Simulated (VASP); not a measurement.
# Ge (Fd-3m) in VASP: a series of runs, part 2 of 2

VASP 6.6.1. The steps go on from the part before.

## 5. Single point, LDA

Input file INCAR:

```
ALGO = Normal
EDIFF = 1E-6
ENCUT = 520
GGA = CA
ISIF = 2
ISMEAR = 1
LASPH = True
LCHARG = False
LREAL = False
LWAVE = False
NBANDS = 21
NELM = 80
PREC = Accurate
SIGMA = 0.025
```

Input file KPOINTS:

```
k-points
0
Gamma
  10 10 10
```

Input file POSCAR:

```
Ge
1.0
    0.0000000000      2.8287700000      2.8287700000
    2.8287700000      0.0000000000      2.8287700000
    2.8287700000      2.8287700000      0.0000000000
Ge
2
Direct
    0.5000000000      0.5000000000      0.5000000000
    0.7500000000      0.7500000000      0.7500000000
```

Potentials or basis: VASP PAW LDA potentials, release 64 (Ge_d).

On the command line:

```sh
cat potpaw_LDA.64/Ge_d/POTCAR > POTCAR
mpirun -np 1 vasp_std > vasp.out
```

OUTCAR:

```text
EDIFF = 1E-6
   ENCUT = 520
   GGA = CA
   ISIF = 2
   ISMEAR = 1
   LASPH = True
   LREAL = False
   NELM = 80
   PREC = Accurate

 ion  position               nearest neighbor table
   1  0.500  0.500  0.500-   2 2.45   2 2.45   2 2.45   2 2.45
   2  0.750  0.750  0.750-   1 2.45   1 2.45   1 2.45   1 2.45

  LATTYP: Found a face centered cubic cell.
 ALAT       =     5.6575400000

  Lattice vectors:

 A1 = (   0.0000000000,   2.8287700000,   2.8287700000)
 A2 = (   2.8287700000,   0.0000000000,   2.8287700000)
 A3 = (   2.8287700000,   2.8287700000,   0.0000000000)

Analysis of symmetry for initial positions (statically):
=====================================================================
 Subroutine PRICEL returns:
 Original cell was already a primitive cell.

 Routine SETGRP: Setting up the symmetry group for a
 face centered cubic supercell.

 Subroutine GETGRP returns: Found 48 space group operations
 (whereof 24 operations were pure point group operations)
 out of a pool of 48 trial point group operations.

The static configuration has the point symmetry T_d .
[... 155 lines left out ...]

 Free energy of the ion-electron system (eV)
  ---------------------------------------------------
  ext. energy  EPLUGINS =         0.00000000
  ---------------------------------------------------
  free energy    TOTEN  =       -10.38585601 eV

  energy without entropy =      -10.38583822  energy(sigma->0) =      -10.38585008

 E-fermi :   4.7305     XC(G=0): -10.2887

 val. band max:        4.7254433191   @ k =   0.0000   0.0000   0.0000
 cond. band min:       4.7913622551   @ k =   0.5000   0.0000   0.0000
 fundamental gap:      0.0659189360
 Fermi energy:         4.7305439422

 k-point     1 :       0.0000    0.0000    0.0000
  band No.  band energies     occupation
      1     -20.2141      2.00000
      2     -20.2141      2.00000
      3     -20.2141      2.00000
      4     -20.1774      2.00000
      5     -20.1774      2.00000
      6     -19.9667      2.00000
[... 565 lines left out ...]
     20      16.2196      0.00000
     21      16.5273      0.00000

 [... further k-points ...]
[... 5 lines left out ...]
  --------------------------------------------------------------------------------------
  -------------------------------------------------------------------------------------
  Total       -0.3162666     -0.3162666     -0.3162666      0.0000000      0.0000000      0.0000000
  in kB      -11.1928599    -11.1928599    -11.1928599      0.0000000      0.0000000      0.0000000
  external PRESSURE =     -11.1928599 kB  Pullay stress =       0.0000000 kB

 VOLUME and BASIS-vectors are now :
 -----------------------------------------------------------------------------
  energy-cutoff  :      520.00
  volume of cell :       45.27
      direct lattice vectors                 reciprocal lattice vectors
     0.000000000  2.828770000  2.828770000    -0.176755268  0.176755268  0.176755268
     2.828770000  0.000000000  2.828770000     0.176755268 -0.176755268  0.176755268
     2.828770000  2.828770000  0.000000000     0.176755268  0.176755268 -0.176755268

 POSITION                                       TOTAL-FORCE (eV/Angst)
 -----------------------------------------------------------------------------------
      2.82877      2.82877      2.82877         0.000000      0.000000      0.000000
      4.24315      4.24315      4.24315        -0.000000     -0.000000     -0.000000
 -----------------------------------------------------------------------------------
    total drift:                                0.000000     -0.000000     -0.000000

  FREE ENERGIE OF THE ION-ELECTRON SYSTEM (eV)
  ---------------------------------------------------
  free  energy   TOTEN  =       -10.3858560057 eV

  energy  without entropy=      -10.3858382232  energy(sigma->0) =      -10.38585008
```

It took 14 s on 1 thread of Intel Xeon 6975P-C (Granite Rapids), shared host; peak memory 0.16 GiB.

What came out:

```
Free energy            : -10.3859 eV
Pressure               : -1.1 GPa
Band gap on the k mesh : zero (filled and empty bands touch)
```

Levels at points of the mesh, in eV from the Fermi level:
```csv
k point,band 11,band 12,band 13,band 14,band 15,band 16,band 17,band 18
"(0.00, 0.00, 0.00)",-12.81,-0.15,-0.01,-0.01,-0.01,2.52,2.52,2.52
"(0.50, 0.00, 0.00)",-10.72,-7.64,-1.41,-1.41,0.06,3.71,3.71,6.96
"(0.50, 0.50, 0.00)",-8.93,-8.93,-3.08,-3.08,0.66,0.66,9.40,9.40
```

## 6. Single point, PBE (volume scaled by 1.02)

Input file INCAR:

```
SYSTEM = Ge
PREC = Accurate
ENCUT = 520
EDIFF = 1E-6
ISMEAR = -1
SIGMA = 0.05
LREAL = .False.
LASPH = .True.
NELM = 100
ALGO = Normal
ISIF = 2
LWAVE = .False.
LCHARG = .False.
GGA = PE
NBANDS = 21
```

Input file KPOINTS:

```
Automatic mesh
0
Gamma
  10 10 10
  0 0 0
```

Input file POSCAR:

```
Ge
1.0
    0.0000000000      2.8475041221      2.8475041221
    2.8475041221      0.0000000000      2.8475041221
    2.8475041221      2.8475041221      0.0000000000
Ge
2
Direct
    0.5000000000      0.5000000000      0.5000000000
    0.7500000000      0.7500000000      0.7500000000
```

Potentials or basis: VASP PAW PBE potentials, release 64 (Ge_d).

On the command line:

```sh
cat potpaw_PBE.64/Ge_d/POTCAR > POTCAR
mpirun -np 1 vasp_std > vasp.out
```

OUTCAR:

```text
SYSTEM = Ge
   PREC = Accurate
   ENCUT = 520
   EDIFF = 1E-6
   ISMEAR = -1
   LREAL = .False.
   LASPH = .True.
   NELM = 100
   ISIF = 2
   GGA = PE

 ion  position               nearest neighbor table
   1  0.500  0.500  0.500-   2 2.47   2 2.47   2 2.47   2 2.47
   2  0.750  0.750  0.750-   1 2.47   1 2.47   1 2.47   1 2.47

  LATTYP: Found a face centered cubic cell.
 ALAT       =     5.6950082442

  Lattice vectors:

 A1 = (   0.0000000000,   2.8475041221,   2.8475041221)
 A2 = (   2.8475041221,   0.0000000000,   2.8475041221)
 A3 = (   2.8475041221,   2.8475041221,   0.0000000000)

Analysis of symmetry for initial positions (statically):
=====================================================================
 Subroutine PRICEL returns:
 Original cell was already a primitive cell.

 Routine SETGRP: Setting up the symmetry group for a
 face centered cubic supercell.

 Subroutine GETGRP returns: Found 48 space group operations
 (whereof 24 operations were pure point group operations)
 out of a pool of 48 trial point group operations.

[... 152 lines left out ...]
   NGX = 15   NGY = 15   NGZ = 15

 number of electron      28.0000006 magnetization

 Free energy of the ion-electron system (eV)
  ---------------------------------------------------
  ext. energy  EPLUGINS =         0.00000000
  ---------------------------------------------------
  free energy    TOTEN  =        -9.02315700 eV

  energy without entropy =       -9.02259871  energy(sigma->0) =       -9.02287786

 E-fermi :   4.8166     XC(G=0):  -9.8315

 val. band max:        4.8027776946   @ k =   0.0000   0.0000   0.0000
 cond. band min:       4.9281432818   @ k =   0.5000   0.0000   0.0000
 fundamental gap:      0.1253655872
 Fermi energy:         4.8166199323

 k-point     1 :       0.0000    0.0000    0.0000
  band No.  band energies     occupation
      1     -19.9850      2.00000
      2     -19.9850      2.00000
      3     -19.9850      2.00000
      4     -19.9503      2.00000
      5     -19.9503      2.00000
      6     -19.7501      2.00000
[... 565 lines left out ...]
     20      16.3355      0.00000
     21      16.4748      0.00000

 [... further k-points ...]
[... 5 lines left out ...]
  --------------------------------------------------------------------------------------
  -------------------------------------------------------------------------------------
  Total        0.6152853      0.6152853      0.6152853      0.0000000      0.0000000     -0.0000000
  in kB       21.3483371     21.3483371     21.3483371      0.0000000      0.0000000     -0.0000000
  external PRESSURE =      21.3483371 kB  Pullay stress =       0.0000000 kB

 VOLUME and BASIS-vectors are now :
 -----------------------------------------------------------------------------
  energy-cutoff  :      520.00
  volume of cell :       46.18
      direct lattice vectors                 reciprocal lattice vectors
     0.000000000  2.847504122  2.847504122    -0.175592371  0.175592371  0.175592371
     2.847504122  0.000000000  2.847504122     0.175592371 -0.175592371  0.175592371
     2.847504122  2.847504122  0.000000000     0.175592371  0.175592371 -0.175592371

 POSITION                                       TOTAL-FORCE (eV/Angst)
 -----------------------------------------------------------------------------------
      2.84750      2.84750      2.84750        -0.000000     -0.000000     -0.000000
      4.27126      4.27126      4.27126         0.000000      0.000000      0.000000
 -----------------------------------------------------------------------------------
    total drift:                                0.000000     -0.000000      0.000000

  FREE ENERGIE OF THE ION-ELECTRON SYSTEM (eV)
  ---------------------------------------------------
  free  energy   TOTEN  =        -9.0231569973 eV

  energy  without entropy=       -9.0225987143  energy(sigma->0) =       -9.02287786
```

Wall time 33 s (1 thread of Intel Xeon Platinum 8259CL at 2.50GHz (Skylake/Cascade Lake), shared host); peak memory 0.18 GiB.

Results:

```yaml
Free_energy: -9.0232 eV
Pressure: 2.1 GPa
Band_gap_on_the_k_mesh: zero (filled and empty bands touch)
```

## 7. Overview

```csv
level,potentials or basis,cell,smearing,gap on the mesh (eV),pressure (GPa)
LDA,"VASP PAW LDA potentials, release 64 (Ge_d)","a = 4.000 Å, angles 60.0°, 2 atoms",fermi-dirac 0.05 eV,none,-1.1
PBEsol,"VASP PAW PBE potentials, release 64 (Ge_d)","a = 4.000 Å, angles 60.0°, 2 atoms",fermi-dirac 0.05 eV,none,0.3
PBE,"VASP PAW PBE potentials, release 64 (Ge_d)","a = 4.000 Å, angles 60.0°, 2 atoms",fermi-dirac 0.05 eV,-,3.6
LDA,"VASP PAW LDA potentials, release 64 (Ge_d)","a = 4.000 Å, angles 60.0°, 2 atoms",methfessel-paxton 0.025 eV,none,-1.1
PBE,"VASP PAW PBE potentials, release 64 (Ge_d)","a = 4.027 Å, angles 60.0°, 2 atoms",fermi-dirac 0.05 eV,none,2.1
```

Alike in all rows: task single point; no spin polarisation; k mesh 10 × 10 × 10; cutoff (eV) 520.

Caveats: the PAW data sets were made with another functional, which shifts forces and pressure a little (some runs).

Absolute energies hang on the potentials; compare differences alone.

## 8. How close it comes

Step 2. Measured gap of Ge: 0.666 eV (indirect; 293 K; “Electronic and optical properties of SixGe1-x-ySny alloys lattice-matched to Ge”, 2021, arxiv:2109.02782). This calculation gives 0.00 eV (-0.67 eV). 3 values of this kind are on record (0.666 to 0.807 eV); this one was drawn at random among those near their median. Spin-orbit coupling on Ge is left out. The value is that of LDA on a finite k mesh, which can miss the band edges, without temperature or zero-point motion. Semilocal functionals fall short of measured gaps as a rule.

Step 3. Against the measured gap of Ge, 0.666 eV (indirect; 293 K; “Electronic and optical properties of SixGe1-x-ySny alloys lattice-matched to Ge”, 2021, arxiv:2109.02782), the calculated 0.00 eV is off by -0.67 eV. 3 values of this kind are on record (0.666 to 0.807 eV); this one was drawn at random among those near their median. Spin-orbit coupling on Ge is left out. The value is that of PBEsol on a finite k mesh, which can miss the band edges, without temperature or zero-point motion. Semilocal functionals fall short of measured gaps as a rule.

Step 5. Against the measured gap of Ge, 0.744 eV (indirect; 0 K; “Temperature-dependent photoluminescence in Ge: experiment and theory”, 2020, arxiv:2003.00143), the calculated 0.00 eV is off by -0.74 eV. 3 values of this kind are on record (0.666 to 0.807 eV); this one was drawn at random among those near their median. Spin-orbit coupling on Ge is left out. The value is that of LDA on a finite k mesh, which can miss the band edges, without temperature or zero-point motion. Semilocal functionals fall short of measured gaps as a rule.
